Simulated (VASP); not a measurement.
# Sb2TeH2 (P1) in VASP: notebook

The runs below take Sb2TeH2 through single point, with PBE.

Program: VASP 6.6.1. These are calculated values, not measurements. Logs are shortened: lines on timing, memory, paths and dates and some standing lists are left out, and cuts for length are marked.

## (1) The cell of the first run

The typed cell holds 5 atoms: a = 4.737 Å, b = 4.747 Å, c = 5.091 Å, α = 90.12°, β = 90.04°, γ = 60.17°.

## (2) Single point, PBE

File INCAR:

```
SYSTEM = Sb2TeH2
PREC = Accurate ; ENCUT = 400
EDIFF = 1E-6 ; ISMEAR = 0
SIGMA = 0.1 ; LREAL = .FALSE.
LASPH = .TRUE. ; NELM = 120
ALGO = Normal ; ISIF = 2
LWAVE = .FALSE. ; LCHARG = .TRUE.
GGA = PE ; LELF = .TRUE.
LVHAR = .TRUE. ; NBANDS = 17
GGA_COMPAT = .FALSE.
```

File KPOINTS:

```
Automatic mesh
0
G
  4 4 3
  0 0 0
```

File POSCAR:

```
Sb2TeH2
1.0
    2.3722730000      4.1006110000     -0.0018050000
   -2.3816230000      4.1060090000     -0.0048750000
    0.0032830000     -0.0041250000      5.0911250000
Sb H Te
2 2 1
Direct
    0.3294578659      0.3273831716      0.4792236813
    0.6443448222      0.6789554781      0.5327926441
    0.2844037170      0.2930286790      0.1494311893
    0.6574083907      0.6490045028      0.8735533932
    0.0125667965      0.0125856171      0.0022305557
```

Potentials or basis: VASP PAW PBE potentials, release 64 (Sb, H, Te).

Run with:

```
$ cat potpaw_PBE.64/Sb/POTCAR potpaw_PBE.64/H/POTCAR potpaw_PBE.64/Te/POTCAR > POTCAR
$ mpirun -np 1 vasp_std > vasp.out
```

OUTCAR:

```text
SYSTEM = Sb2TeH2
   PREC = Accurate
   ENCUT = 400
   EDIFF = 1E-6
   ISMEAR = 0
   LREAL = .FALSE.
   LASPH = .TRUE.
   NELM = 120
   ISIF = 2
   GGA = PE

 ion  position               nearest neighbor table
   1  0.329  0.327  0.479-   3 1.71   2 2.68   2 2.75   2 2.83   5 3.55   5 3.71   5 3.72   5 3.73

   2  0.644  0.679  0.533-   4 1.74   1 2.68   1 2.75   1 2.83   5 3.53   5 3.65
   3  0.284  0.293  0.149-   1 1.71
   4  0.657  0.649  0.874-   2 1.74
   5  0.013  0.013  0.002-   2 3.53   1 3.55   2 3.65   1 3.71   1 3.72   1 3.73

  LATTYP: Found a triclinic cell.
 ALAT       =     4.7467316954
 B/A-ratio  =     0.9980281711
 C/A-ratio  =     1.0725543503
 COS(alpha) =     0.0007594286
 COS(beta)  =     0.0020514336
 COS(gamma) =     0.4974997917

  Lattice vectors:

 A1 = (  -2.3816230000,   4.1060090000,  -0.0048750000)
 A2 = (   2.3722730000,   4.1006110000,  -0.0018050000)
 A3 = (  -0.0032830000,   0.0041250000,  -5.0911250000)

Analysis of symmetry for initial positions (statically):
=====================================================================
 Subroutine PRICEL returns:
 Original cell was already a primitive cell.

 Routine SETGRP: Setting up the symmetry group for a
 triclinic supercell.

 Subroutine GETGRP returns: Found  1 space group operations
 (whereof  1 operations were pure point group operations)
 out of a pool of  2 trial point group operations.

The static configuration has the point symmetry C_1 .

Analysis of symmetry for dynamics (positions and initial velocities):
=====================================================================
 Subroutine PRICEL returns:
 Original cell was already a primitive cell.

 Routine SETGRP: Setting up the symmetry group for a
 triclinic supercell.

 Subroutine GETGRP returns: Found  1 space group operations
 (whereof  1 operations were pure point group operations)
 out of a pool of  2 trial point group operations.

The dynamic configuration has the point symmetry C_1 .

 Subroutine INISYM returns: Found  1 space group operations
 (whereof  1 operations are pure point group operations),
 and found     1 'primitive' translations

----------------------------------------------------------------------------------------

                                     Primitive cell

  volume of cell :      99.3109

  direct lattice vectors                    reciprocal lattice vectors
     2.372273000  4.100611000 -0.001805000     0.210492440  0.122092635 -0.000036812
    -2.381623000  4.106009000 -0.004875000    -0.210215842  0.121613532  0.000234093
     0.003283000 -0.004125000  5.091125000    -0.000126664  0.000159737  0.196420452

  length of vectors
     4.737371953  4.746731695  5.091127730     0.243338612  0.242859231  0.196420558

  position of ions in fractional coordinates (direct lattice)
     0.329457866  0.327383172  0.479223681
     0.644344822  0.678955478  0.532792644
     0.284403717  0.293028679  0.149431189
     0.657408391  0.649004503  0.873553393
     0.012566797  0.012585617  0.002230556

  ion indices of the primitive-cell ions
   primitive index   ion index
                 1           1
                 2           2
                 3           3
                 4           4
                 5           5

----------------------------------------------------------------------------------------

 KPOINTS: Automatic mesh

Automatic generation of k-mesh.
 Grid dimensions read from file:
 generate k-points for:    4    4    3

 Generating k-lattice:

  Cartesian coordinates                     Fractional coordinates (reciprocal lattice)
     0.052623110  0.030523159 -0.000009203     0.250000000 -0.000000000 -0.000000000
    -0.052553960  0.030403383  0.000058523    -0.000000000  0.250000000 -0.000000000
    -0.000042221  0.000053246  0.065473484    -0.000000000  0.000000000  0.333333333

  Length of vectors
     0.060834653  0.060714808  0.065473519

  Shift w.r.t. Gamma in fractional coordinates (k-lattice)
     0.000000000  0.000000000  0.000000000

 Subroutine IBZKPT returns following result:
 ===========================================

 Found     26 irreducible k-points:

 Following reciprocal coordinates:
            Coordinates               Weight
  0.000000  0.000000  0.000000      1.000000
  0.250000 -0.000000 -0.000000      2.000000
  0.500000 -0.000000 -0.000000      1.000000
  0.000000  0.250000  0.000000      2.000000
  0.250000  0.250000  0.000000      2.000000
  0.500000  0.250000 -0.000000      2.000000
[... 16 lines left out ...]
 -0.000000 -0.250000  0.333333      2.000000
  0.250000 -0.250000  0.333333      2.000000
 [... further k-points ...]
   k-points           NKPTS =     26   k-points in BZ     NKDIM =     26   number of bands    NBANDS=     17
   number of dos      NEDOS =    301   number of ions     NIONS =      5
   total plane-waves  NPLWV =  36864
   dimension x,y,z NGX =    32 NGY =   32 NGZ =   36
   dimension x,y,z NGXF=    64 NGYF=   64 NGZF=   72
   ions per type =               2   2   1
   NGX,Y,Z   is equivalent  to a cutoff of  11.23, 11.21, 11.76 a.u.
   NGXF,Y,Z  is equivalent  to a cutoff of  22.46, 22.41, 23.51 a.u.
 SYSTEM =  Sb2TeH2
   PREC   = accura    normal or accurate (medium, high low for compatibility)
   ISTART =      0    job   : 0-new  1-cont  2-samecut
   ICHARG =      2    charge: 1-file 2-atom 10-const
   ISPIN  =      1    spin polarized calculation?
   LNONCOLLINEAR =      F non collinear calculations
   LSORBIT =      F    spin-orbit coupling
   LASPH  =      T    aspherical Exc in radial PAW
   ENCUT  =  400.0 eV  29.40 Ry    5.42 a.u.   7.73  7.74  8.30*2*pi/ulx,y,z
   NELM   =    120;   NELMIN=  2; NELMDL= -5     # of ELM steps
   EDIFF  = 0.1E-05   stopping-criterion for ELM
   LREAL  =      F    real-space projection
   EDIFFG = 0.1E-04   stopping-criterion for IOM
   NSW    =      0    number of steps for IOM
   IBRION =     -1    ionic relax: 0-MD 1-quasi-New 2-CG
   NFREE  =      0    steps in history (QN), initial steepest desc. (CG)
   ISIF   =      2    stress and relaxation
   ISYM   =      2    0-nonsym 1-usesym 2-fastsym
   POTIM  = 0.5000    time-step for ionic-motion
   TEBEG  =    0.0;   TEEND  =   0.0 temperature during run
   PSTRESS=    0.0 pullay stress
   NELECT =      18.0000    total number of electrons
   NUPDOWN=      -1.0000    fix difference up-down
   EMIN   =  10.00;   EMAX   =-10.00  energy-range for DOS
   EFERMI =   0.00;   METHOD = LEGACY
   ISMEAR =     0;   SIGMA  =   0.10  broadening in eV -4-tet -1-fermi 0-gaus
   EFERMI_NEDOS =   21; number of points for ismear=-14 and -15
   IALGO  =     38    algorithm
   IMIX   =      4    mixing-type and parameters
     AMIX     =   0.40;   BMIX     =  1.00
     AMIX_MAG =   1.60;   BMIX_MAG =  1.00
  volume/ion in A,a.u.               =      19.86       134.04
  Fermi-wavevector in a.u.,A,eV,Ry     =   0.926474  1.750783 11.678626  0.858355
  Thomas-Fermi vector in A             =   2.052441
   LORBIT       =      0    0 simple, 1 ext, 2 COOP (PROOUT), +10 PAW based schemes
   GGA     = PE    functional components
   LHFCALC =     F    Hartree Fock is set to
   AEXX    =    0.0000 exact exchange contribution
   IVDW    =     0    specifies the selected vdW correction
   LEPSILON=     F    determine dielectric tensor
   LRPA    =     F    only Hartree local field effects (RPA)
 non-spin polarized calculation
 Gauss-broadening in eV      SIGMA  =   0.10
  energy-cutoff  :      400.00
  volume of cell :       99.31
 maximum number of plane-waves:      1833
 NGX is ok and might be reduce to    32

 number of electron      18.0000000 magnetization

 Free energy of the ion-electron system (eV)
  ---------------------------------------------------
  ext. energy  EPLUGINS =         0.00000000
  ---------------------------------------------------
  free energy    TOTEN  =       -15.33879260 eV

  energy without entropy =      -15.31830213  energy(sigma->0) =      -15.32854736

 E-fermi :   6.4746     XC(G=0):  -9.4838

 val. band max:        6.4631796314   @ k =   0.5000   0.5000   0.3333
 cond. band min:       6.4941449462   @ k =   0.2500   0.2500   0.0000
 fundamental gap:      0.0309653149
 Fermi energy:         6.4746213870

 k-point     1 :       0.0000    0.0000    0.0000
  band No.  band energies     occupation
      1      -6.8793      2.00000
      2      -3.2557      2.00000
      3      -1.2226      2.00000
      4       2.2667      2.00000
      5       2.6105      2.00000
      6       2.7743      2.00000
[... 9 lines left out ...]
     16      12.8308      0.00000
     17      12.9167      0.00000

 k-point     2 :       0.2500   -0.0000   -0.0000
  band No.  band energies     occupation
      1      -6.3947      2.00000
      2      -3.4348      2.00000
      3      -2.0732      2.00000
      4       1.3872      2.00000
      5       1.9304      2.00000
      6       2.3096      2.00000
[... 9 lines left out ...]
     16      13.4859      0.00000
     17      13.8543      0.00000

 k-point     3 :       0.5000   -0.0000   -0.0000
  band No.  band energies     occupation
      1      -5.3682      2.00000
      2      -4.4784      2.00000
      3      -2.6270      2.00000
      4       1.2504      2.00000
      5       1.9212      2.00000
      6       1.9912      2.00000
[... 9 lines left out ...]
     16      12.5066      0.00000
     17      14.0577      0.00000

 k-point     4 :       0.0000    0.2500    0.0000
  band No.  band energies     occupation
      1      -6.3695      2.00000
      2      -3.3730      2.00000
      3      -2.2770      2.00000
      4       1.2626      2.00000
      5       1.9830      2.00000
      6       2.4869      2.00000
[... 9 lines left out ...]
     16      13.5176      0.00000
     17      13.7677      0.00000
[... 343 lines left out ...]
      1      -5.1327      2.00000
      2      -3.8541      2.00000
      3      -3.5072      2.00000
      4       0.3243      2.00000
      5       1.2439      2.00000
      6       1.7135      2.00000
[... 9 lines left out ...]
     16      12.8163      0.00000
     17      14.4134      0.00000

 k-point    23 :      -0.0000   -0.2500    0.3333
  band No.  band energies     occupation
      1      -6.0347      2.00000
      2      -4.0473      2.00000
      3      -2.1642      2.00000
      4       1.2743      2.00000
      5       2.1434      2.00000
      6       2.6312      2.00000
[... 9 lines left out ...]
     16      13.0376      0.00000
     17      13.9908      0.00000

 k-point    24 :       0.2500   -0.2500    0.3333
  band No.  band energies     occupation
      1      -5.1694      2.00000
      2      -3.9659      2.00000
      3      -3.3425      2.00000
      4       0.6486      2.00000
      5       1.2080      2.00000
      6       1.3713      2.00000
[... 9 lines left out ...]
     16      12.9549      0.00000
     17      14.3791      0.00000

 [... further k-points ...]

------------------------ aborting loop because EDIFF is reached ----------------------------------------

  FORCE on cell =-STRESS in cart. coord.  units (eV):
  Direction    XX          YY          ZZ          XY          YZ          ZX
  --------------------------------------------------------------------------------------
  -------------------------------------------------------------------------------------
  Total        7.8212157      8.0130414      1.3494818     -1.3139119      0.0563069      0.5034341
  in kB      126.1792987    129.2740133     21.7711246    -21.1972786      0.9083965      8.1218790
  external PRESSURE =      92.4081455 kB  Pullay stress =       0.0000000 kB

 VOLUME and BASIS-vectors are now :
 -----------------------------------------------------------------------------
  energy-cutoff  :      400.00
  volume of cell :       99.31
      direct lattice vectors                 reciprocal lattice vectors
     2.372273000  4.100611000 -0.001805000     0.210492440  0.122092635 -0.000036812
    -2.381623000  4.106009000 -0.004875000    -0.210215842  0.121613532  0.000234093
     0.003283000 -0.004125000  5.091125000    -0.000126664  0.000159737  0.196420452

 POSITION                                       TOTAL-FORCE (eV/Angst)
 -----------------------------------------------------------------------------------
      0.00343      2.69324      2.43760        -0.799734      0.329982      0.297348
     -0.08670      5.42781      2.70804         0.829682      0.110933      0.319455
     -0.02271      2.36879      0.75883         0.018791     -0.073179     -0.688887
      0.01674      5.35699      4.44302         0.016243      0.085010      0.062584
     -0.00016      0.10320      0.01127        -0.064982     -0.452747      0.009500
 -----------------------------------------------------------------------------------
    total drift:                               -0.000012     -0.000064      0.000090

  FREE ENERGIE OF THE ION-ELECTRON SYSTEM (eV)
  ---------------------------------------------------
  free  energy   TOTEN  =       -15.3387925953 eV

  energy  without entropy=      -15.3183021272  energy(sigma->0) =      -15.32854736
```

It took 56 s on 1 thread of Intel Xeon 8481C, shared host; peak memory 0.2 GiB.

Results:

| Quantity | Value |
| --- | --- |
| Free energy | -15.3388 eV |
| Pressure | 9.2 GPa |
| Largest force | 0.915 eV/Å |
| Band gap on the k mesh | zero (bands 9 and 10 overlap by 0.91 eV) |

Forces in eV/Å, atoms in the order of the input:
```
Sb  -0.800  0.330  0.297
Sb   0.830  0.111  0.319
H    0.019 -0.073 -0.689
H    0.016  0.085  0.063
Te  -0.065 -0.453  0.009
```

Levels at points of the mesh, in eV from the Fermi level:
```
           k point  band 6  band 7  band 8  band 9  band 10  band 11  band 12  band 13
(0.00, 0.00, 0.00)   -3.70   -3.12   -1.81   -1.56     0.22     2.07     2.55     2.87
(0.50, 0.00, 0.00)   -4.48   -2.06   -1.36   -0.65    -0.46     1.57     3.31     3.97
(0.00, 0.50, 0.00)   -4.32   -2.16   -1.09   -0.53    -0.39     1.72     3.42     3.86
(0.50, 0.50, 0.00)   -4.37   -2.16   -1.22   -0.57    -0.42     1.75     3.73     3.94
```

Caveat: the k points lie up to 0.41 Å⁻¹ apart, too coarse for converged energies and pressures of a metal; spin-orbit coupling is left out, which moves the levels of the heavy elements.

## (3) Single point, PBE

This run uses another cell than the first one, of 19.97 Å³/atom.

File INCAR:

```
SYSTEM = Sb2TeH2
ALGO     = Normal         ! electronic algorithm
EDIFF    = 1E-6           ! SCF threshold, eV
ENCUT    = 400            ! plane-wave cutoff, eV
GGA      = PE             ! functional
GGA_COMPAT= .False.      
ISIF     = 2              ! what is computed and relaxed
ISMEAR   = 0              ! smearing method
LASPH    = .True.         ! aspherical terms in the spheres
LCHARG   = .False.        ! write CHGCAR
LREAL    = .False.        ! projectors in reciprocal space
LWAVE    = .False.        ! write WAVECAR
NBANDS   = 17             ! bands
NELM     = 120            ! most SCF steps
PREC     = Accurate       ! precision mode
SIGMA    = 0.1            ! smearing width, eV
```

File KPOINTS:

```
k-points
0
Gamma
  4 4 3
  0 0 0
```

File POSCAR:

```
Sb2TeH2
1.0
    2.3764450000      4.1078210000     -0.0018080000
   -2.3858110000      4.1132290000     -0.0048830000
    0.0032890000     -0.0041320000      5.1000780000
Sb H Te
2 2 1
Direct
    0.3282600616      0.3300891700      0.4786837220
    0.6437081589      0.6757894721      0.5347888217
    0.2838225261      0.3155576946      0.1421088108
    0.6514546107      0.6642011536      0.8635956399
    0.0145769342      0.0122592616      0.0042562520
```

Potentials or basis: VASP PAW PBE potentials, release 64 (Sb, H, Te).

Run with:

```
$ cat potpaw_PBE.64/Sb/POTCAR potpaw_PBE.64/H/POTCAR potpaw_PBE.64/Te/POTCAR > POTCAR
$ mpirun -np 1 vasp_std > vasp.out
```

Run time: 49 s. Hardware: 1 thread of Intel Xeon 8481C, shared host; peak memory 0.2 GiB.

Results (log left out):

```yaml
Free_energy: -15.3650 eV
Pressure: 9.2 GPa
Largest_force: 0.878 eV/Å
Band_gap_on_the_k_mesh: zero (bands 9 and 10 overlap by 0.89 eV)
```

Forces on the atoms (eV/Å):
```
Sb  -0.601 -0.053 -0.040
Sb   0.625  0.392 -0.477
H    0.054 -0.013 -0.311
H    0.046  0.079  0.840
Te  -0.124 -0.405 -0.013
```

Stress tensor (GPa, compression positive):
```
11.51 -1.63  0.55
-1.63 12.90 -0.02
 0.55 -0.02  3.10
```

Levels at points of the mesh, in eV from the Fermi level:
```
           k point  band 6  band 7  band 8  band 9  band 10  band 11  band 12  band 13
(0.00, 0.00, 0.00)   -3.64   -3.15   -1.74   -1.57     0.19     2.13     2.51     2.99
(0.50, 0.00, 0.00)   -4.48   -2.03   -1.31   -0.61    -0.44     1.54     3.44     3.93
(0.00, 0.50, 0.00)   -4.31   -2.11   -1.09   -0.49    -0.40     1.77     3.51     3.83
(0.50, 0.50, 0.00)   -4.41   -2.11   -1.13   -0.56    -0.36     1.89     3.68     3.86
```

Caveat: the k points lie up to 0.41 Å⁻¹ apart, too coarse for converged energies and pressures of a metal; spin-orbit coupling is left out, which moves the levels of the heavy elements.

The gap in the log of VASP goes by the Fermi energy; the results here count the filled bands.